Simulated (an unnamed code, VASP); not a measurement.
Li2Sn: VASP beside the unnamed code

INCAR

```
  ALGO = Fast
  EDIFF = 1E-6
  EDIFFG = -0.04
  ENCUT = 600
  GGA = PE
  IBRION = 2
  ISIF = 3
  ISMEAR = 0
  LASPH = True
  LCHARG = False
  LREAL = False
  LWAVE = False
  NELM = 80
  NSW = 90
  PREC = Accurate
  SIGMA = 0.1
```

The input KPOINTS:

```
k-points
0
Gamma
  6 6 6
```

File POSCAR:

```
Li2Sn
1.0
    0.0000000000      2.9024859162      2.9024859162
    2.9024859162      0.0000000000      2.9024859162
    2.9024859162      2.9024859162      0.0000000000
Li Sn
2 1
Direct
    0.2500000000      0.2500000000      0.2500000000
    0.7500000000      0.7500000000      0.7500000000
    0.0000000000      0.0000000000      0.0000000000
```

Input for the unnamed code:

```yaml
crystal:
  lattice:
    - [0.0, 2.9024859162, 2.9024859162]
    - [2.9024859162, 0.0, 2.9024859162]
    - [2.9024859162, 2.9024859162, 0.0]
  atoms:
    - { symbol: Li, position: [0.25, 0.25, 0.25] }
    - { symbol: Li, position: [0.75, 0.75, 0.75] }
    - { symbol: Sn, position: [0.0, 0.0, 0.0] }
basis:
  ecutwfc: 420
kpoints:
  mp_grid: { grid: [6, 6, 6] }
hamiltonian:
  xc: pbe
scf:
  occupations: { method: gaussian, width: 0.1 }
  lower_state_search: "off"
output:
  forces: true
  stress: true
  eigenvalues: true
relax:
  adjacent_minimum: "off"
  f_tol: 0.04
  max_steps: 70
  cell: { stress_tol: 0.4 }
```

Alike in both runs: task relaxation of cell and atoms; functional PBE; k mesh 6 × 6 × 6; occupations gaussian, width 0.1 eV; no spin polarisation.

|  | VASP | unnamed code |
| --- | --- | --- |
| version | VASP 6.6.1 | unnamed code |
| potentials or method | VASP PAW PBE potentials, release 64 (Li_sv, Sn_d), cutoff 600 eV | scalar-relativistic, plane waves, PAW |
| valence electrons in the cell | 20 | 20 |

```csv
,VASP,unnamed code,unnamed code less VASP
"gap on the k mesh at the Fermi level, each at its own relaxed structure (eV)",none,none,-
relaxed volume (Å³/atom),23.14,23.32,+0.175
relaxed cell length with the largest relative difference (Å),4.613,4.625,+0.0116
```

A gap of «none» marks a metal or a gap that the smearing closes.

Noted on VASP's run: the cutoff is short for stress, so the pressure is rough; the volume moved by over 15 %.

Run times:

|  | VASP | unnamed code |
| --- | --- | --- |
| wall time | not given | 11 s |
| run on | 1 core | 1 thread |
| processor | AMD EPYC 9R45 (Zen 5) | Arm Neoverse N1 |
| launch command | `mpirun -np 1 vasp_std > vasp.out` | `dft run input.yaml --threads 1 --pin off --max-ram 2560MiB --backend cpu --events-out ev --progress --plain --runs-dir out` |

Each run was timed once on a shared host, so it is rough. The unnamed code's time covers its whole relaxation, of 6 steps. The unnamed code was a development build. These times show the scale of the cost.
